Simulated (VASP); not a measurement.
Input of a VASP 6.6.1 run:

INCAR

```
SYSTEM = ZnAs2C
ALGO = Normal
EDIFF = 1E-6
ENCUT = 600
GGA = PS
GGA_COMPAT = .False.
ISIF = 2
ISMEAR = -1
LASPH = .True.
LCHARG = .True.
LELF = .True.
LREAL = .False.
LVHAR = .True.
LWAVE = .False.
NBANDS = 36
NELM = 120
PREC = Accurate
SIGMA = 0.05
```

The input KPOINTS:

```
k-points
0
Gamma
  6 6 2
  0 0 0
```

POSCAR

```
ZnAs2C
1.0
    3.1310757093     -0.0010244609     -0.0007247520
    0.0012653047      3.9659912435     -0.0548794964
    0.0024641383     -0.1664359540     10.6229980144
Zn As C
2 4 2
Direct
    0.5038563608     -0.0226460989      0.8709030218
    0.0038501028      0.4985972306      0.1704953845
    0.5038514925      0.4870577079     -0.0101750996
    0.0038415998      0.0091070453      0.2970378637
    0.5038421763      0.5154106517      0.4866192558
    0.0038430582     -0.0178673590      0.6879266260
    0.5038411192      0.0213331739      0.4137400196
    0.0038394021      0.5332922156      0.6006712107
```

Potentials or basis: VASP PAW PBE potentials, release 64 (Zn, As, C).

The run is started by

```console
$ cat potpaw_PBE.64/Zn/POTCAR potpaw_PBE.64/As/POTCAR potpaw_PBE.64/C/POTCAR > POTCAR
$ mpirun -np 1 vasp_std > vasp.out
```

(1) What does it give for the band gap on the k mesh?

(2) Predict the pressure.

(3) Estimate the largest force.

## Answers

(1) zero (bands 26 and 27 overlap by 2.95 eV).

(2) 0.6 GPa.

(3) 0.085 eV/Å.

Caveat: the PAW data sets were made with another functional, which shifts forces and pressure a little.

Time and hardware: the PBEsol single point behind this (8 atoms in its input) took 2.6 min (wall time) on one MPI rank of AMD EPYC 9R45 (Zen 5). The host was shared with other jobs.
